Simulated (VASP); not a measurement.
# LiNbO3 (P1) in VASP: single point with LDA

Aim: the single point of LiNbO3 with LDA.

Everything below comes from runs of VASP 6.6.1. Logs are shortened: lines on timing, memory, paths and dates and some standing lists are left out, and cuts for length are marked.

## 1. The cell of the first run

The typed cell holds 10 atoms: a = 5.493 Å, b = 5.493 Å, c = 5.493 Å, α = 55.86°, β = 55.86°, γ = 55.86°.

## 2. Single point, LDA

Contents of INCAR:

```
SYSTEM = LiNbO3
PREC     = Accurate       ! precision mode
ENCUT    = 520            ! plane-wave cutoff, eV
EDIFF    = 1E-6           ! SCF threshold, eV
ISMEAR   = 0              ! smearing method
SIGMA    = 0.05           ! smearing width, eV
LREAL    = .FALSE.        ! projectors in reciprocal space
LASPH    = .TRUE.         ! aspherical terms in the spheres
NELM     = 80             ! most SCF steps
ALGO     = Normal         ! electronic algorithm
ISIF     = 2              ! what is computed and relaxed
LWAVE    = .FALSE.        ! write WAVECAR
LCHARG   = .FALSE.        ! write CHGCAR
GGA      = CA             ! functional
NBANDS   = 45             ! bands
```

Contents of KPOINTS:

```
regular mesh
0
G
  6 6 6
  0 0 0
```

Contents of POSCAR:

```
LiNbO3
1.0
    2.5728411514      1.4854305313      4.6197926500
   -2.5728411514      1.4854305313      4.6197926500
    0.0000000000     -2.9708610626      4.6197926500
Li Nb O
2 2 6
Direct
    0.3567148649      0.3567148649      0.3567148649
    0.6432851351      0.6432851351      0.6432851351
    0.1887370262      0.1239871813      0.1522554698
    0.9005038446      0.8357539997      0.8640222882
    0.5602157378      0.9564037177      0.2200141155
    0.2200141155      0.5602157378      0.9564037177
    0.9564037177      0.2200141155      0.5602157378
    0.4397842622      0.0435962823      0.7799858845
    0.7799858845      0.4397842622      0.0435962823
    0.0435962823      0.7799858845      0.4397842622
```

Potentials or basis: VASP PAW LDA potentials, release 64 (Li_sv, Nb_sv, O).

The run is started by

```console
$ cat potpaw_LDA.64/Li_sv/POTCAR potpaw_LDA.64/Nb_sv/POTCAR potpaw_LDA.64/O/POTCAR > POTCAR
$ mpirun -np 1 vasp_std > vasp.out
```

OUTCAR:

```text
SYSTEM = LiNbO3
   PREC = Accurate
   ENCUT = 520
   EDIFF = 1E-6
   ISMEAR = 0
   LREAL = .FALSE.
   LASPH = .TRUE.
   NELM = 80
   ISIF = 2
   GGA = CA

 ion  position               nearest neighbor table
   1  0.357  0.357  0.357-   9 2.10   8 2.10  10 2.10   7 2.19   6 2.19   5 2.19   3 2.80
   2  0.643  0.643  0.643-   6 2.10   5 2.10   7 2.10  10 2.19   9 2.19   8 2.19
   3  0.189  0.124  0.152-   8 1.86   5 1.87  10 1.90   7 2.07   6 2.07   9 2.09   1 2.80   4 3.04
                             4 3.04   4 3.04
   4  0.901  0.836  0.864-   6 1.67   7 1.88   5 1.93   9 2.15  10 2.15   8 2.32   3 3.04   3 3.04
                             3 3.04
   5  0.560  0.956  0.220-   3 1.87   4 1.93   2 2.10   1 2.19
   6  0.220  0.560  0.956-   4 1.67   3 2.07   2 2.10   1 2.19
   7  0.956  0.220  0.560-   4 1.88   3 2.07   2 2.10   1 2.19
   8  0.440  0.044  0.780-   3 1.86   1 2.10   2 2.19   4 2.32
   9  0.780  0.440  0.044-   3 2.09   1 2.10   4 2.15   2 2.19
  10  0.044  0.780  0.440-   3 1.90   1 2.10   4 2.15   2 2.19

  LATTYP: Found a trigonal (rhomboedric) cell.
 ALAT       =     5.4925858739
 COS(alpha) =     0.5611640167

  Lattice vectors:

 A1 = (   2.5728411514,   1.4854305313,   4.6197926500)
 A2 = (  -2.5728411514,   1.4854305313,   4.6197926500)
 A3 = (   0.0000000000,  -2.9708610626,   4.6197926500)

Analysis of symmetry for initial positions (statically):
=====================================================================
 Subroutine PRICEL returns:
 Original cell was already a primitive cell.

 Routine SETGRP: Setting up the symmetry group for a
 trigonal (rhombohedral) supercell.

 Subroutine GETGRP returns: Found  1 space group operations
 (whereof  1 operations were pure point group operations)
 out of a pool of 12 trial point group operations.

The static configuration has the point symmetry C_1 .

Analysis of symmetry for dynamics (positions and initial velocities):
=====================================================================
 Subroutine PRICEL returns:
 Original cell was already a primitive cell.

 Routine SETGRP: Setting up the symmetry group for a
 trigonal (rhombohedral) supercell.

 Subroutine GETGRP returns: Found  1 space group operations
 (whereof  1 operations were pure point group operations)
 out of a pool of 12 trial point group operations.

The dynamic configuration has the point symmetry C_1 .

 Subroutine INISYM returns: Found  1 space group operations
 (whereof  1 operations are pure point group operations),
 and found     1 'primitive' translations

----------------------------------------------------------------------------------------

                                     Primitive cell

  volume of cell :     105.9349

  direct lattice vectors                    reciprocal lattice vectors
     2.572841151  1.485430531  4.619792650     0.194337688  0.112200916  0.072153310
    -2.572841151  1.485430531  4.619792650    -0.194337688  0.112200916  0.072153310
     0.000000000 -2.970861063  4.619792650     0.000000000 -0.224401833  0.072153310

  length of vectors
     5.492585874  5.492585874  5.492585874     0.235716530  0.235716530  0.235716530

  position of ions in fractional coordinates (direct lattice)
     0.356714865  0.356714865  0.356714865
     0.643285135  0.643285135  0.643285135
     0.188737026  0.123987181  0.152255470
     0.900503845  0.835754000  0.864022288
     0.560215738  0.956403718  0.220014115
     0.220014115  0.560215738  0.956403718
     0.956403718  0.220014115  0.560215738
     0.439784262  0.043596282  0.779985885
     0.779985885  0.439784262  0.043596282
     0.043596282  0.779985885  0.439784262

  ion indices of the primitive-cell ions
   primitive index   ion index
                 1           1
                 2           2
                 3           3
                 4           4
                 5           5
                 6           6
                 7           7
                 8           8
                 9           9
                10          10

----------------------------------------------------------------------------------------

 KPOINTS: regular mesh

Automatic generation of k-mesh.
 Grid dimensions read from file:
 generate k-points for:    6    6    6

 Generating k-lattice:

  Cartesian coordinates                     Fractional coordinates (reciprocal lattice)
     0.032389615  0.018700153  0.012025552     0.166666667 -0.000000000  0.000000000
    -0.032389615  0.018700153  0.012025552    -0.000000000  0.166666667  0.000000000
     0.000000000 -0.037400305  0.012025552     0.000000000  0.000000000  0.166666667

  Length of vectors
     0.039286088  0.039286088  0.039286088

  Shift w.r.t. Gamma in fractional coordinates (k-lattice)
     0.000000000  0.000000000  0.000000000

 Subroutine IBZKPT returns following result:
 ===========================================

 Found    112 irreducible k-points:

 Following reciprocal coordinates:
            Coordinates               Weight
  0.000000  0.000000  0.000000      1.000000
  0.166667 -0.000000  0.000000      2.000000
 -0.000000  0.166667  0.000000      2.000000
  0.000000  0.000000  0.166667      2.000000
  0.333333  0.000000  0.000000      2.000000
  0.000000  0.333333  0.000000      2.000000
[... 16 lines left out ...]
 -0.166667  0.500000  0.000000      2.000000
  0.166667  0.000000  0.500000      2.000000
 [... further k-points ...]
   k-points           NKPTS =    112   k-points in BZ     NKDIM =    112   number of bands    NBANDS=     45
   number of dos      NEDOS =    301   number of ions     NIONS =     10
   total plane-waves  NPLWV =  74088
   dimension x,y,z NGX =    42 NGY =   42 NGZ =   42
   dimension x,y,z NGXF=    84 NGYF=   84 NGZF=   84
   ions per type =               2   2   6
   NGX,Y,Z   is equivalent  to a cutoff of  12.71, 12.71, 12.71 a.u.
   NGXF,Y,Z  is equivalent  to a cutoff of  25.42, 25.42, 25.42 a.u.
 SYSTEM =  LiNbO3
   PREC   = accura    normal or accurate (medium, high low for compatibility)
   ISTART =      0    job   : 0-new  1-cont  2-samecut
   ICHARG =      2    charge: 1-file 2-atom 10-const
   ISPIN  =      1    spin polarized calculation?
   LNONCOLLINEAR =      F non collinear calculations
   LSORBIT =      F    spin-orbit coupling
   LASPH  =      T    aspherical Exc in radial PAW
   ENCUT  =  520.0 eV  38.22 Ry    6.18 a.u.  10.21 10.21 10.21*2*pi/ulx,y,z
   NELM   =     80;   NELMIN=  2; NELMDL= -5     # of ELM steps
   EDIFF  = 0.1E-05   stopping-criterion for ELM
   LREAL  =      F    real-space projection
   EDIFFG = 0.1E-04   stopping-criterion for IOM
   NSW    =      0    number of steps for IOM
   IBRION =     -1    ionic relax: 0-MD 1-quasi-New 2-CG
   NFREE  =      0    steps in history (QN), initial steepest desc. (CG)
   ISIF   =      2    stress and relaxation
   ISYM   =      2    0-nonsym 1-usesym 2-fastsym
   POTIM  = 0.5000    time-step for ionic-motion
   TEBEG  =    0.0;   TEEND  =   0.0 temperature during run
   PSTRESS=    0.0 pullay stress
   NELECT =      68.0000    total number of electrons
   NUPDOWN=      -1.0000    fix difference up-down
   EMIN   =  10.00;   EMAX   =-10.00  energy-range for DOS
   EFERMI =   0.00;   METHOD = LEGACY
   ISMEAR =     0;   SIGMA  =   0.05  broadening in eV -4-tet -1-fermi 0-gaus
   EFERMI_NEDOS =   21; number of points for ismear=-14 and -15
   IALGO  =     38    algorithm
   IMIX   =      4    mixing-type and parameters
     AMIX     =   0.40;   BMIX     =  1.00
     AMIX_MAG =   1.60;   BMIX_MAG =  1.00
  volume/ion in A,a.u.               =      10.59        71.49
  Fermi-wavevector in a.u.,A,eV,Ry     =   1.412206  2.668683 27.134458  1.994326
  Thomas-Fermi vector in A             =   2.533979
   LORBIT       =      0    0 simple, 1 ext, 2 COOP (PROOUT), +10 PAW based schemes
   GGA     = CA    functional components
   LHFCALC =     F    Hartree Fock is set to
   AEXX    =    0.0000 exact exchange contribution
   IVDW    =     0    specifies the selected vdW correction
   LEPSILON=     F    determine dielectric tensor
   LRPA    =     F    only Hartree local field effects (RPA)
 non-spin polarized calculation
 Gauss-broadening in eV      SIGMA  =   0.05
  energy-cutoff  :      520.00
  volume of cell :      105.93
 maximum number of plane-waves:      2892
 NGX is ok and might be reduce to    42
   NGX = 21   NGY = 21   NGZ = 21

 number of electron      67.9999994 magnetization

 Free energy of the ion-electron system (eV)
  ---------------------------------------------------
  ext. energy  EPLUGINS =         0.00000000
  ---------------------------------------------------
  free energy    TOTEN  =       -85.69185747 eV

  energy without entropy =      -85.69185747  energy(sigma->0) =      -85.69185747

 E-fermi :   4.1567     XC(G=0): -11.2971

 val. band max:        3.7591330855   @ k =   0.1667  -0.1667   0.1667
 cond. band min:       6.7770470291   @ k =   0.0000   0.0000   0.5000
 fundamental gap:      3.0179139436
 Fermi energy:         4.1566957742

 k-point     1 :       0.0000    0.0000    0.0000
  band No.  band energies     occupation
      1     -50.5216      2.00000
      2     -50.2522      2.00000
      3     -38.0917      2.00000
      4     -37.9840      2.00000
      5     -27.7913      2.00000
      6     -27.1533      2.00000
[... 37 lines left out ...]
     44      12.3506      0.00000
     45      12.7626      0.00000

 k-point     2 :       0.1667   -0.0000    0.0000
  band No.  band energies     occupation
      1     -50.5193      2.00000
      2     -50.2546      2.00000
      3     -38.0916      2.00000
      4     -37.9841      2.00000
      5     -27.7917      2.00000
      6     -27.1492      2.00000
[... 37 lines left out ...]
     44      12.3652      0.00000
     45      12.6939      0.00000

 k-point     3 :      -0.0000    0.1667    0.0000
  band No.  band energies     occupation
      1     -50.5192      2.00000
      2     -50.2546      2.00000
      3     -38.0916      2.00000
      4     -37.9841      2.00000
      5     -27.7850      2.00000
      6     -27.1596      2.00000
[... 37 lines left out ...]
     44      12.2579      0.00000
     45      12.7642      0.00000

 k-point     4 :       0.0000    0.0000    0.1667
  band No.  band energies     occupation
      1     -50.5193      2.00000
      2     -50.2545      2.00000
      3     -38.0916      2.00000
      4     -37.9841      2.00000
      5     -27.7956      2.00000
      6     -27.1371      2.00000
[... 901 lines left out ...]
     44      12.5409      0.00000
     45      12.8267      0.00000

 k-point    23 :      -0.1667    0.5000    0.0000
  band No.  band energies     occupation
      1     -50.5119      2.00000
      2     -50.2622      2.00000
      3     -38.0913      2.00000
      4     -37.9845      2.00000
      5     -27.7784      2.00000
      6     -27.1456      2.00000
[... 37 lines left out ...]
     44      12.6580      0.00000
     45      12.9588      0.00000

 k-point    24 :       0.1667    0.0000    0.5000
  band No.  band energies     occupation
      1     -50.5122      2.00000
      2     -50.2619      2.00000
      3     -38.0913      2.00000
      4     -37.9845      2.00000
      5     -27.7989      2.00000
      6     -27.0949      2.00000
[... 37 lines left out ...]
     44      12.3084      0.00000
     45      12.7990      0.00000

 [... further k-points ...]
[... 5 lines left out ...]
  --------------------------------------------------------------------------------------
  -------------------------------------------------------------------------------------
  Total       10.3743557      0.0148719      1.0082200     -0.8601994     -0.9057881      4.7105436
  in kB      156.9035121      0.2249250     15.2484906    -13.0098006    -13.6992929     71.2430581
  external PRESSURE =      57.4589759 kB  Pullay stress =       0.0000000 kB

 VOLUME and BASIS-vectors are now :
 -----------------------------------------------------------------------------
  energy-cutoff  :      520.00
  volume of cell :      105.93
      direct lattice vectors                 reciprocal lattice vectors
     2.572841151  1.485430531  4.619792650     0.194337688  0.112200916  0.072153310
    -2.572841151  1.485430531  4.619792650    -0.194337688  0.112200916  0.072153310
     0.000000000 -2.970861063  4.619792650     0.000000000 -0.224401833  0.072153310

 POSITION                                       TOTAL-FORCE (eV/Angst)
 -----------------------------------------------------------------------------------
      0.00000      0.00000      4.94385         0.175777     -0.065951      0.699860
      0.00000      0.00000      8.91553         0.304871      0.035820      0.679684
      0.16659      0.01220      2.14811        -2.404269     -0.697000     -4.861333
      0.16659      0.01220     12.01276        -7.091721      0.380096     -6.084452
     -1.01933      1.59920      8.02289         1.465449     -0.194488      1.969993
     -0.87528     -1.68237      8.02289         6.361393     -0.097087      3.772372
      1.89461      0.08316      8.02289         0.095614      0.044110      0.752837
      1.01933     -1.59920      5.83649        -0.115692     -0.108426      0.337362
      0.87528      1.68237      5.83649         0.948671      0.590482      1.851397
     -1.89461     -0.08316      5.83649         0.259907      0.112444      0.882280
 -----------------------------------------------------------------------------------
    total drift:                                0.000039     -0.000297      0.000026

  FREE ENERGIE OF THE ION-ELECTRON SYSTEM (eV)
  ---------------------------------------------------
  free  energy   TOTEN  =       -85.6918574652 eV

  energy  without entropy=      -85.6918574652  energy(sigma->0) =      -85.69185747
```

Run time: 23 min. Hardware: 1 thread of Intel Xeon 8259CL, shared host; peak memory 0.51 GiB.

What came out:

| Quantity | Value |
| --- | --- |
| Free energy | -85.6919 eV |
| Largest force | 9.352 eV/Å |
| Band gap on the k mesh | 3.02 eV (least direct gap 3.07 eV) |

Forces on the atoms (eV/Å):
```
Li   0.176 -0.066  0.700
Li   0.305  0.036  0.680
Nb  -2.404 -0.697 -4.861
Nb  -7.092  0.380 -6.084
O    1.465 -0.194  1.970
O    6.361 -0.097  3.772
O    0.096  0.044  0.753
O   -0.116 -0.108  0.337
O    0.949  0.590  1.851
O    0.260  0.112  0.882
```

Levels at points of the mesh, in eV from the valence-band top:
| k point | band 30 | band 31 | band 32 | band 33 | band 34 | band 35 | band 36 | band 37 | band 38 | band 39 |
| --- | --- | --- | --- | --- | --- | --- | --- | --- | --- | --- |
| (0.00, 0.00, 0.00) | -1.06 | -0.82 | -0.75 | -0.33 | -0.01 | 3.72 | 4.02 | 4.23 | 4.45 | 4.57 |
| (0.50, 0.00, 0.00) | -0.96 | -0.77 | -0.66 | -0.51 | -0.07 | 3.14 | 3.73 | 4.33 | 4.59 | 4.72 |
| (0.00, 0.50, 0.00) | -1.19 | -0.90 | -0.61 | -0.47 | -0.05 | 3.26 | 3.84 | 4.05 | 4.37 | 4.67 |
| (0.00, 0.00, 0.50) | -0.93 | -0.80 | -0.71 | -0.37 | -0.05 | 3.02 | 3.88 | 4.08 | 4.59 | 4.92 |
| (0.50, 0.50, 0.00) | -1.22 | -0.90 | -0.73 | -0.45 | -0.06 | 3.06 | 3.98 | 4.18 | 4.76 | 4.87 |
| (0.50, 0.00, 0.50) | -1.33 | -0.88 | -0.66 | -0.41 | -0.14 | 3.48 | 3.61 | 4.22 | 4.59 | 4.76 |
| (0.00, 0.50, 0.50) | -1.18 | -0.88 | -0.73 | -0.63 | -0.05 | 3.42 | 3.75 | 4.35 | 4.50 | 4.90 |
| (0.50, 0.50, 0.50) | -1.04 | -0.87 | -0.77 | -0.39 | -0.18 | 3.66 | 4.28 | 4.37 | 4.53 | 4.75 |

Caveat: the cell differs from its parent crystal (all Nb atoms moved +0.225 Å, as atom 3 towards its neighbour atom 5 (O) at 2.098 Å); the cutoff is under 1.25 times the usual one of these potentials, so pressure, stress and relaxed cells hold a basis-set (Pulay) error; forces of over 1 eV/Å act on the atoms, so gaps and moduli don't describe the material at rest. A k mesh can miss the band edges.
